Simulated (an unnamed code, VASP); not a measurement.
## ScAl2 in VASP and in the unnamed code

```xyz
6
Lattice="0.0000 3.7777 3.7777 3.7777 0.0000 3.7777 3.7777 3.7777 0.0000" Properties=species:S:1:pos:R:3 pbc="T T T"
Sc    3.7777    3.7777    3.7777
Sc    5.6665    5.6665    5.6665
Al    0.9444    0.9444    0.9444
Al    0.9444    2.8332    2.8332
Al    2.8332    0.9444    2.8332
Al    2.8332    2.8332    0.9444
```

Alike in both runs: task single point; functional PBEsol; k mesh 8 × 8 × 8; occupations methfessel-paxton of order 1, width 0.3 eV; no spin polarisation.

```csv
,VASP,unnamed code
version,VASP 6.6.1,unnamed code
potentials or method,"VASP PAW PBE potentials, release 64 (Sc_sv, Al)","scalar-relativistic, plane waves, PAW"
plane-wave cutoff (eV),520,420
valence electrons in the cell,34,34
```

VASP gave:

```
gap on the k mesh at the Fermi level (eV) : none
pressure (GPa)                            : -0.9
```

Q: Which values does the unnamed code return?

A: gap on the k mesh at the Fermi level (eV): none; pressure (GPa): -1.0.

VASP's potentials were made for PBE, not for PBEsol. A gap of «none» marks a metal or a gap that the smearing closes. The functional is the same, so the differences come from potentials, cutoffs and numerics.

Cost of the runs:

- unnamed code: 9.7 s of wall time on 1 thread of an Intel Xeon at 2.5 GHz (Skylake/Cascade Lake), started by `dft run input.yaml --threads 1 --pin off --max-ram 2560MiB --backend cpu --events-out ev --progress --plain --runs-dir out`.

Each run was timed once on a shared host, so it is rough. A time includes anything else that the run computed. The unnamed code was a development build. These times show the scale of the cost.
